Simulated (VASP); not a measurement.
Mg2O5:

```
CELL_PARAMETERS angstrom
3.51208 0.00000 0.00000
-1.75604 3.04155 0.00000
0.00000 0.00000 8.15877
ATOMIC_POSITIONS crystal
Mg 0.66667 0.33333 0.50000
Mg 0.66667 0.33333 0.00000
O 0.66667 0.33333 0.28544
O 0.66667 0.33333 0.71456
O 0.33333 0.66667 0.50000
O 0.00000 0.00000 0.18307
O 0.00000 0.00000 0.81693
```

The cell was generated, and may not be a known phase.

| Item | Value |
| --- | --- |
| Program | VASP 6.6.1 |
| Task | relaxation of cell and atoms |
| Functional | PBE |
| Potentials or basis | VASP PAW PBE potentials, release 64 (Mg, O) |
| Cutoff | 600 eV |
| k mesh | 5 × 5 × 2 |
| Occupations | gaussian, width 0.2 eV |
| Spin | no spin polarisation |

At the start: pressure -1.9 GPa; volume 12.45 Å³/atom.

Task: How do energy, volume and symmetry change on relaxing?

Result: Over 12 steps the energy falls by 344.7 meV/atom and the volume is 11.59 Å³/atom (-6.9 %); space group P-6m2 (No. 187, to 0.1 Å) before and after.

Step by step:
```csv
step,energy change (eV),largest force (eV/Å),pressure (GPa),volume (Å³)
1,0.0000,6.0412,-1.89,87.15
2,-2.0398,1.6578,-6.11,85.24
3,-2.2395,0.9561,-4.57,84.65
4,-2.2097,0.9970,1.59,83.43
5,-2.3055,0.3377,-2.51,84.15
6,-2.3065,0.3488,-2.21,84.09
7,-2.3625,0.7516,1.13,81.76
8,-2.3666,0.5359,0.37,82.23
9,-2.3965,0.3327,-0.19,82.14
10,-2.4101,0.0527,-0.77,82.01
11,-2.4102,0.0814,-0.73,82.03
12,-2.4131,0.0087,0.05,81.16
```

Final structure:
```cif
data_structure
_symmetry_space_group_name_H-M 'P 1'
_symmetry_Int_Tables_number 1
_cell_length_a 3.3984
_cell_length_b 3.3984
_cell_length_c 8.1148
_cell_angle_alpha 90.000
_cell_angle_beta 90.000
_cell_angle_gamma 120.000
_cell_volume 81.16
loop_
_atom_site_label
_atom_site_type_symbol
_atom_site_fract_x
_atom_site_fract_y
_atom_site_fract_z
_atom_site_occupancy
Mg1 Mg 0.66667 0.33333 0.50000 1
Mg2 Mg 0.66667 0.33333 0.00000 1
O1 O 0.66667 0.33333 0.23546 1
O2 O 0.66667 0.33333 0.76454 1
O3 O 0.33333 0.66667 0.50000 1
O4 O 0.00000 0.00000 0.17185 1
O5 O 0.00000 0.00000 0.82815 1
```

Caveat: the k points lie up to 0.43 Å⁻¹ apart in the final cell, too coarse for converged energies and pressures of a metal.

Time and hardware: the PBE cell relaxation behind this (7 atoms in its input) took 4 min of wall time on one MPI rank of Intel Xeon (Emerald Rapids). Command: `mpirun -np 1 vasp_std > vasp.out`. The host was shared with other jobs, which can slow a run.
